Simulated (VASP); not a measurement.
# BN (F-43m) in VASP: further runs

The runs below take BN through single point, with PBE, PBEsol, r2SCAN.

Everything below comes from runs of VASP 6.6.1. Logs are shortened: lines on timing, memory, paths and dates and some standing lists are left out, and cuts for length are marked.

## (1) The cell of the first run

It takes space group F-43m (No. 216, cubic). Conventional cell: a = 3.610 Å, b = 3.610 Å, c = 3.610 Å, α = 90.00°, β = 90.00°, γ = 90.00°. Within 2.1 Å of B (site symmetry -43m) lie 4 N at 1.56 Å. Within 2.1 Å of N (site symmetry -43m) lie 4 B at 1.56 Å.

## (2) Single point, PBE

File INCAR:

```
  PREC = Accurate
  ENCUT = 600
  EDIFF = 1E-6
  ISMEAR = 0
  SIGMA = 0.01
  LREAL = False
  LASPH = True
  NELM = 120
  ALGO = Normal
  ISIF = 2
  LWAVE = False
  LCHARG = False
  GGA = PE
  NBANDS = 11
  GGA_COMPAT = False
```

File KPOINTS:

```
regular mesh
0
Gamma
  6 6 6
```

File POSCAR:

```
BN
1.0
    0.0000000000      1.8048254535      1.8048254535
    1.8048254535      0.0000000000      1.8048254535
    1.8048254535      1.8048254535      0.0000000000
B N
1 1
Direct
    0.0000000000      0.0000000000      0.0000000000
    0.2500000000      0.2500000000      0.2500000000
```

Potentials or basis: VASP PAW PBE potentials, release 64 (B, N).

Launch:

```console
> cat potpaw_PBE.64/B/POTCAR potpaw_PBE.64/N/POTCAR > POTCAR
> mpirun -np 1 vasp_std > vasp.out
```

OUTCAR:

```text
PREC = Accurate
   ENCUT = 600
   EDIFF = 1E-6
   ISMEAR = 0
   LREAL = False
   LASPH = True
   NELM = 120
   ISIF = 2
   GGA = PE

 ion  position               nearest neighbor table
   1  0.000  0.000  0.000-   2 1.56   2 1.56   2 1.56   2 1.56
   2  0.250  0.250  0.250-   1 1.56   1 1.56   1 1.56   1 1.56

  LATTYP: Found a face centered cubic cell.
 ALAT       =     3.6096509070

  Lattice vectors:

 A1 = (   0.0000000000,   1.8048254535,   1.8048254535)
 A2 = (   1.8048254535,   0.0000000000,   1.8048254535)
 A3 = (   1.8048254535,   1.8048254535,   0.0000000000)

Analysis of symmetry for initial positions (statically):
=====================================================================
 Subroutine PRICEL returns:
 Original cell was already a primitive cell.

 Routine SETGRP: Setting up the symmetry group for a
 face centered cubic supercell.

 Subroutine GETGRP returns: Found 24 space group operations
 (whereof 24 operations were pure point group operations)
 out of a pool of 48 trial point group operations.

The static configuration has the point symmetry T_d .

Analysis of symmetry for dynamics (positions and initial velocities):
=====================================================================
 Subroutine PRICEL returns:
 Original cell was already a primitive cell.

 Routine SETGRP: Setting up the symmetry group for a
 face centered cubic supercell.

 Subroutine GETGRP returns: Found 24 space group operations
 (whereof 24 operations were pure point group operations)
 out of a pool of 48 trial point group operations.

The dynamic configuration has the point symmetry T_d .

 Subroutine INISYM returns: Found 24 space group operations
 (whereof 24 operations are pure point group operations),
 and found     1 'primitive' translations

----------------------------------------------------------------------------------------

                                     Primitive cell

  volume of cell :      11.7581

  direct lattice vectors                    reciprocal lattice vectors
     0.000000000  1.804825453  1.804825453    -0.277035100  0.277035100  0.277035100
     1.804825453  0.000000000  1.804825453     0.277035100 -0.277035100  0.277035100
     1.804825453  1.804825453  0.000000000     0.277035100  0.277035100 -0.277035100

  length of vectors
     2.552408634  2.552408634  2.552408634     0.479838869  0.479838869  0.479838869

  position of ions in fractional coordinates (direct lattice)
[... 76 lines left out ...]
   ISIF   =      2    stress and relaxation
   ISYM   =      2    0-nonsym 1-usesym 2-fastsym
   POTIM  = 0.5000    time-step for ionic-motion
   TEBEG  =    0.0;   TEEND  =   0.0 temperature during run
   PSTRESS=    0.0 pullay stress
   NELECT =       8.0000    total number of electrons
   NUPDOWN=      -1.0000    fix difference up-down
   EMIN   =  10.00;   EMAX   =-10.00  energy-range for DOS
   EFERMI =   0.00;   METHOD = LEGACY
   ISMEAR =     0;   SIGMA  =   0.01  broadening in eV -4-tet -1-fermi 0-gaus
   EFERMI_NEDOS =   21; number of points for ismear=-14 and -15
   IALGO  =     38    algorithm
   IMIX   =      4    mixing-type and parameters
     AMIX     =   0.40;   BMIX     =  1.00
     AMIX_MAG =   1.60;   BMIX_MAG =  1.00
  volume/ion in A,a.u.               =       5.88        39.67
  Fermi-wavevector in a.u.,A,eV,Ry     =   1.439880  2.720979 28.208337  2.073254
  Thomas-Fermi vector in A             =   2.558686
   LORBIT       =      0    0 simple, 1 ext, 2 COOP (PROOUT), +10 PAW based schemes
   GGA     = PE    functional components
   LHFCALC =     F    Hartree Fock is set to
   AEXX    =    0.0000 exact exchange contribution
   IVDW    =     0    specifies the selected vdW correction
   LEPSILON=     F    determine dielectric tensor
   LRPA    =     F    only Hartree local field effects (RPA)
 non-spin polarized calculation
 Gauss-broadening in eV      SIGMA  =   0.01
  energy-cutoff  :      600.00
  volume of cell :       11.76
 maximum number of plane-waves:       403
   NGX = 11   NGY = 11   NGZ = 11

 number of electron       7.9999999 magnetization

 Free energy of the ion-electron system (eV)
  ---------------------------------------------------
  ext. energy  EPLUGINS =         0.00000000
  ---------------------------------------------------
  free energy    TOTEN  =       -17.44797889 eV

  energy without entropy =      -17.44797889  energy(sigma->0) =      -17.44797889

 E-fermi :   7.5439     XC(G=0): -12.8433

 val. band max:        7.4604875494   @ k =   0.0000   0.0000   0.0000
 cond. band min:      11.9224302761   @ k =   0.5000   0.5000   0.0000
 fundamental gap:      4.4619427267
 Fermi energy:         7.5439180405

 k-point     1 :       0.0000    0.0000    0.0000
  band No.  band energies     occupation
      1     -12.8222      2.00000
      2       7.4605      2.00000
      3       7.4605      2.00000
      4       7.4605      2.00000
      5      16.2991      0.00000
      6      16.2991      0.00000
      7      16.2991      0.00000
      8      17.8821      0.00000
      9      32.2941      0.00000
     10      35.2791      0.00000
     11      35.2791      0.00000
[... 197 lines left out ...]
 k-point    16 :      -0.3333    0.5000    0.1667
  band No.  band energies     occupation
      1      -6.9806      2.00000
      2      -0.7569      2.00000
      3       1.2401      2.00000
      4       1.2795      2.00000
      5      15.2465      0.00000
      6      19.5117      0.00000
      7      22.5990      0.00000
      8      24.3101      0.00000
      9      27.0992      0.00000
     10      33.4183      0.00000
     11      37.7213      0.00000

------------------------ aborting loop because EDIFF is reached ----------------------------------------

  FORCE on cell =-STRESS in cart. coord.  units (eV):
  Direction    XX          YY          ZZ          XY          YZ          ZX
  --------------------------------------------------------------------------------------
  -------------------------------------------------------------------------------------
  Total        0.3510237      0.3510237      0.3510237      0.0000000     -0.0000000     -0.0000000
  in kB       47.8312090     47.8312090     47.8312090      0.0000000     -0.0000000     -0.0000000
  external PRESSURE =      47.8312090 kB  Pullay stress =       0.0000000 kB

 VOLUME and BASIS-vectors are now :
 -----------------------------------------------------------------------------
  energy-cutoff  :      600.00
  volume of cell :       11.76
      direct lattice vectors                 reciprocal lattice vectors
     0.000000000  1.804825453  1.804825453    -0.277035100  0.277035100  0.277035100
     1.804825453  0.000000000  1.804825453     0.277035100 -0.277035100  0.277035100
     1.804825453  1.804825453  0.000000000     0.277035100  0.277035100 -0.277035100

 POSITION                                       TOTAL-FORCE (eV/Angst)
 -----------------------------------------------------------------------------------
      0.00000      0.00000      0.00000         0.000000      0.000000     -0.000000
      0.90241      0.90241      0.90241        -0.000000     -0.000000      0.000000
 -----------------------------------------------------------------------------------
    total drift:                                0.000000      0.000000      0.000000

  FREE ENERGIE OF THE ION-ELECTRON SYSTEM (eV)
  ---------------------------------------------------
  free  energy   TOTEN  =       -17.4479788914 eV

  energy  without entropy=      -17.4479788914  energy(sigma->0) =      -17.44797889
```

OSZICAR:

```text
N       E                     dE             d eps       ncg     rms          rms(c)
DAV:   1     0.149868174558E+02    0.14987E+02   -0.54522E+03   352   0.818E+02
DAV:   2    -0.177110608279E+02   -0.32698E+02   -0.31836E+02   422   0.186E+02
DAV:   3    -0.184216950885E+02   -0.71063E+00   -0.70855E+00   427   0.232E+01
DAV:   4    -0.184227074599E+02   -0.10124E-02   -0.10124E-02   385   0.929E-01
DAV:   5    -0.184227083102E+02   -0.85024E-06   -0.85031E-06   403   0.286E-02    0.671E+00
DAV:   6    -0.175355904950E+02    0.88712E+00   -0.29451E+00   376   0.105E+01    0.326E+00
DAV:   7    -0.174621264358E+02    0.73464E-01   -0.10492E-01   397   0.270E+00    0.191E+00
DAV:   8    -0.174476977046E+02    0.14429E-01   -0.36144E-02   388   0.140E+00    0.194E-01
DAV:   9    -0.174478860984E+02   -0.18839E-03   -0.94633E-04   367   0.266E-01    0.836E-02
DAV:  10    -0.174479736707E+02   -0.87572E-04   -0.12291E-04   388   0.101E-01    0.154E-02
DAV:  11    -0.174479788210E+02   -0.51504E-05   -0.86498E-06   402   0.248E-02    0.104E-02
DAV:  12    -0.174479788914E+02   -0.70319E-07   -0.14352E-06   218   0.889E-03
   1 F= -.17447979E+02 E0= -.17447979E+02  d E =-.461368E-34
```

It took 5.3 s on 1 thread of Intel Xeon 8259CL, shared host; peak memory 0.12 GiB.

What came out:

- Free energy: -17.4480 eV
- Pressure: 4.8 GPa
- Band gap on the k mesh: 4.46 eV, indirect (least direct gap 8.84 eV)

Caveat: the k points lie up to 0.50 Å⁻¹ apart. A k mesh can miss the band edges.

## (3) Single point, PBEsol

File INCAR:

```
PREC = Accurate
ENCUT = 600
EDIFF = 1E-6
ISMEAR = 0
SIGMA = 0.01
LREAL = False
LASPH = True
NELM = 120
ALGO = Normal
ISIF = 2
LWAVE = False
LCHARG = False
GGA = PS
NBANDS = 11
GGA_COMPAT = False
```

KPOINTS is that of step 2.

POSCAR is that of step 2.

Potentials or basis: VASP PAW PBE potentials, release 64 (B, N).

Launch:

```console
> cat potpaw_PBE.64/B/POTCAR potpaw_PBE.64/N/POTCAR > POTCAR
> mpirun -np 1 vasp_std > vasp.out
```

Run time: 5.5 s. Hardware: 1 thread of Intel Xeon 8259CL, shared host; peak memory 0.12 GiB.

The run converged. Its results:

| Item | Value |
| --- | --- |
| Free energy | -18.3465 eV |
| Pressure | -0.9 GPa |
| Band gap on the k mesh | 4.28 eV, indirect (least direct gap 8.78 eV) |

Levels at points of the mesh, in eV from the valence-band top:
| k point | band 1 | band 2 | band 3 | band 4 | band 5 | band 6 | band 7 | band 8 | band 9 |
| --- | --- | --- | --- | --- | --- | --- | --- | --- | --- |
| (0.00, 0.00, 0.00) | -20.31 | 0.00 | 0.00 | 0.00 | 8.78 | 8.78 | 8.78 | 10.34 | 24.59 |
| (0.50, 0.00, 0.00) | -16.01 | -10.82 | -1.96 | -1.96 | 10.15 | 10.64 | 10.64 | 15.12 | 23.25 |
| (0.50, 0.50, 0.00) | -14.63 | -9.00 | -4.96 | -4.96 | 4.28 | 9.11 | 17.94 | 17.94 | 20.69 |

Caveat: the k points lie up to 0.50 Å⁻¹ apart; the PAW data sets were made with another functional, which shifts forces and pressure a little. Expect the measured gap to be larger: semilocal functionals such as PBEsol lack the derivative discontinuity.

## (4) Single point, r2SCAN

POSCAR is that of step 3.

File INCAR.step1:

```
SYSTEM = BN
  PREC = Accurate
  ENCUT = 660
  ISMEAR = 0
  SIGMA = 0.01
  LREAL = .False.
  LASPH = .True.
  NELM = 120
  NBANDS = 11
  GGA = PE
  ALGO = Normal
  EDIFF = 1E-5
  LWAVE = .True.
  LCHARG = .False.
  GGA_COMPAT = .False.
```

File INCAR.step2:

```
SYSTEM = BN
  PREC = Accurate
  ENCUT = 660
  EDIFF = 1E-6
  ISMEAR = 0
  SIGMA = 0.01
  LREAL = .False.
  LASPH = .True.
  NELM = 120
  ALGO = Normal
  ISIF = 2
  LWAVE = .False.
  LCHARG = .True.
  METAGGA = R2SCAN
  LMIXTAU = .True.
  LELF = .True.
  LVHAR = .True.
  NBANDS = 11
  ISTART = 1
  GGA_COMPAT = .False.
```

File KPOINTS:

```
Automatic mesh
0
Gamma
  6 6 6
  0 0 0
```

Potentials or basis: VASP PAW PBE potentials, release 64 (B, N).

Launch:

```console
> cat potpaw_PBE.64/B/POTCAR potpaw_PBE.64/N/POTCAR > POTCAR
> cp INCAR.step1 INCAR
> mpirun -np 1 vasp_std > vasp.out
> cp INCAR.step2 INCAR
> mpirun -np 1 vasp_std > vasp.out
```

OUTCAR:

```text
SYSTEM = BN
   PREC = Accurate
   ENCUT = 660
   EDIFF = 1E-6
   ISMEAR = 0
   LREAL = .False.
   LASPH = .True.
   NELM = 120
   ISIF = 2
   METAGGA = R2SCAN
   ISTART = 1

 ion  position               nearest neighbor table
   1  0.000  0.000  0.000-   2 1.56   2 1.56   2 1.56   2 1.56
   2  0.250  0.250  0.250-   1 1.56   1 1.56   1 1.56   1 1.56

  LATTYP: Found a face centered cubic cell.
 ALAT       =     3.6096509070

  Lattice vectors:

 A1 = (   0.0000000000,   1.8048254535,   1.8048254535)
 A2 = (   1.8048254535,   0.0000000000,   1.8048254535)
 A3 = (   1.8048254535,   1.8048254535,   0.0000000000)

Analysis of symmetry for initial positions (statically):
=====================================================================
 Subroutine PRICEL returns:
 Original cell was already a primitive cell.

 Routine SETGRP: Setting up the symmetry group for a
 face centered cubic supercell.

 Subroutine GETGRP returns: Found 24 space group operations
 (whereof 24 operations were pure point group operations)
 out of a pool of 48 trial point group operations.

The static configuration has the point symmetry T_d .

Analysis of symmetry for dynamics (positions and initial velocities):
=====================================================================
 Subroutine PRICEL returns:
 Original cell was already a primitive cell.

 Routine SETGRP: Setting up the symmetry group for a
 face centered cubic supercell.

 Subroutine GETGRP returns: Found 24 space group operations
 (whereof 24 operations were pure point group operations)
 out of a pool of 48 trial point group operations.

The dynamic configuration has the point symmetry T_d .

 Subroutine INISYM returns: Found 24 space group operations
 (whereof 24 operations are pure point group operations),
 and found     1 'primitive' translations

[... 111 lines left out ...]
   LHFCALC =     F    Hartree Fock is set to
   AEXX    =    0.0000 exact exchange contribution
   IVDW    =     0    specifies the selected vdW correction
   LEPSILON=     F    determine dielectric tensor
   LRPA    =     F    only Hartree local field effects (RPA)
 non-spin polarized calculation
 Gauss-broadening in eV      SIGMA  =   0.01
  energy-cutoff  :      660.00
  volume of cell :       11.76
 maximum number of plane-waves:       464
 NGX is ok and might be reduce to    24
   NGX = 11   NGY = 11   NGZ = 11

 number of electron       8.0000000 magnetization

 Free energy of the ion-electron system (eV)
  ---------------------------------------------------
  ext. energy  EPLUGINS =         0.00000000
  ---------------------------------------------------
  free energy    TOTEN  =       -19.17082044 eV

  energy without entropy =      -19.17082044  energy(sigma->0) =      -19.17082044

 E-fermi :   7.4582     XC(G=0): -13.6686

 val. band max:        7.2989566929   @ k =   0.0000   0.0000   0.0000
 cond. band min:      12.2792619332   @ k =   0.5000   0.5000   0.0000
 fundamental gap:      4.9803052403
 Fermi energy:         7.4581762191

 k-point     1 :       0.0000    0.0000    0.0000
  band No.  band energies     occupation
      1     -14.0443      2.00000
      2       7.2990      2.00000
      3       7.2990      2.00000
      4       7.2990      2.00000
      5      16.8451      0.00000
      6      16.8451      0.00000
      7      16.8451      0.00000
      8      18.4386      0.00000
      9      33.5175      0.00000
     10      36.0933      0.00000
     11      36.0933      0.00000
[... 197 lines left out ...]
 k-point    16 :      -0.3333    0.5000    0.1667
  band No.  band energies     occupation
      1      -8.0843      2.00000
      2      -1.2943      2.00000
      3       0.8334      2.00000
      4       0.9378      2.00000
      5      15.7278      0.00000
      6      20.0980      0.00000
      7      23.5180      0.00000
      8      25.3016      0.00000
      9      28.3010      0.00000
     10      34.7704      0.00000
     11      39.0338      0.00000

------------------------ aborting loop because EDIFF is reached ----------------------------------------

  FORCE on cell =-STRESS in cart. coord.  units (eV):
  Direction    XX          YY          ZZ          XY          YZ          ZX
  --------------------------------------------------------------------------------------
  -------------------------------------------------------------------------------------
  Total        0.0915946      0.0915946      0.0915946     -0.0000000     -0.0000000      0.0000000
  in kB       12.4808683     12.4808683     12.4808683     -0.0000000     -0.0000000      0.0000000
  external PRESSURE =      12.4808683 kB  Pullay stress =       0.0000000 kB

 VOLUME and BASIS-vectors are now :
 -----------------------------------------------------------------------------
  energy-cutoff  :      660.00
  volume of cell :       11.76
      direct lattice vectors                 reciprocal lattice vectors
     0.000000000  1.804825453  1.804825453    -0.277035100  0.277035100  0.277035100
     1.804825453  0.000000000  1.804825453     0.277035100 -0.277035100  0.277035100
     1.804825453  1.804825453  0.000000000     0.277035100  0.277035100 -0.277035100

 POSITION                                       TOTAL-FORCE (eV/Angst)
 -----------------------------------------------------------------------------------
      0.00000      0.00000      0.00000         0.000000      0.000000      0.000000
      0.90241      0.90241      0.90241        -0.000000     -0.000000     -0.000000
 -----------------------------------------------------------------------------------
    total drift:                                0.000000      0.000000      0.000000

  FREE ENERGIE OF THE ION-ELECTRON SYSTEM (eV)
  ---------------------------------------------------
  free  energy   TOTEN  =       -19.1708204419 eV

  energy  without entropy=      -19.1708204419  energy(sigma->0) =      -19.17082044
```

It took 30 s on 1 thread of Intel Xeon 8259CL, shared host; peak memory 0.14 GiB.

What came out:

```yaml
Free_energy: -19.1708 eV
Pressure: 1.2 GPa
Band_gap_on_the_k_mesh: 4.98 eV, indirect (least direct gap 9.55 eV)
```

Caveat: the k points lie up to 0.50 Å⁻¹ apart; the PAW data sets were made with another functional, which shifts forces and pressure a little. A k mesh can miss the band edges.

## (5) Single point, PBE

File INCAR:

```
SYSTEM = BN
PREC     = Accurate       ! precision mode
ENCUT    = 600            ! plane-wave cutoff, eV
EDIFF    = 1E-6           ! SCF threshold, eV
ISMEAR   = 0              ! smearing method
SIGMA    = 0.01           ! smearing width, eV
LREAL    = .FALSE.        ! projectors in reciprocal space
LASPH    = .TRUE.         ! aspherical terms in the spheres
NELM     = 120            ! most SCF steps
ALGO     = Normal         ! electronic algorithm
ISIF     = 2              ! what is computed and relaxed
LWAVE    = .FALSE.        ! write WAVECAR
LCHARG   = .FALSE.        ! write CHGCAR
GGA      = PE             ! functional
NBANDS   = 11             ! bands
GGA_COMPAT= .FALSE.
```

File KPOINTS:

```
regular mesh
0
G
  12 12 12
  0 0 0
```

POSCAR is that of step 4.

Launch:

```console
> cat potpaw_PBE.64/B/POTCAR potpaw_PBE.64/N/POTCAR > POTCAR
> mpirun -np 1 vasp_std > vasp.out
```

Wall time 17 s (1 thread of Intel Xeon 8259CL, shared host); peak memory 0.12 GiB.

It converged, with:

- Free energy: -17.4520 eV
- Pressure: 4.7 GPa
- Band gap on the k mesh: 4.46 eV, indirect (least direct gap 8.84 eV)

Levels at points of the mesh, in eV from the valence-band top:
| k point | band 1 | band 2 | band 3 | band 4 | band 5 | band 6 | band 7 | band 8 | band 9 |
| --- | --- | --- | --- | --- | --- | --- | --- | --- | --- |
| (0.00, 0.00, 0.00) | -20.28 | 0.00 | 0.00 | 0.00 | 8.84 | 8.84 | 8.84 | 10.42 | 24.84 |
| (0.50, 0.00, 0.00) | -16.04 | -10.73 | -1.95 | -1.95 | 10.20 | 10.73 | 10.73 | 15.30 | 23.52 |
| (0.50, 0.50, 0.00) | -14.67 | -8.94 | -4.93 | -4.93 | 4.46 | 9.26 | 17.99 | 17.99 | 20.86 |

A k mesh can miss the band edges. As with any semilocal functional, this PBE gap is likely too small.

## (6) Overview

| level | k mesh | cutoff (eV) | gap on the mesh (eV) | pressure (GPa) |
| --- | --- | --- | --- | --- |
| PBE | 6 × 6 × 6 | 600 | 4.46 | 4.8 |
| PBEsol | 6 × 6 × 6 | 600 | 4.28 | -0.9 |
| r2SCAN | 6 × 6 × 6 | 660 | 4.98 | 1.2 |
| PBE | 12 × 12 × 12 | 600 | 4.46 | 4.7 |

Alike in all rows: task single point; potentials or basis VASP PAW PBE potentials, release 64 (B, N); no spin polarisation; cell as given; smearing gaussian 0.01 eV.

Caveats: some runs use coarse meshes; the PAW data sets were made with another functional, which shifts forces and pressure a little (some runs).

Total energies depend on the potentials used, so only differences within one code and one set of settings carry meaning.
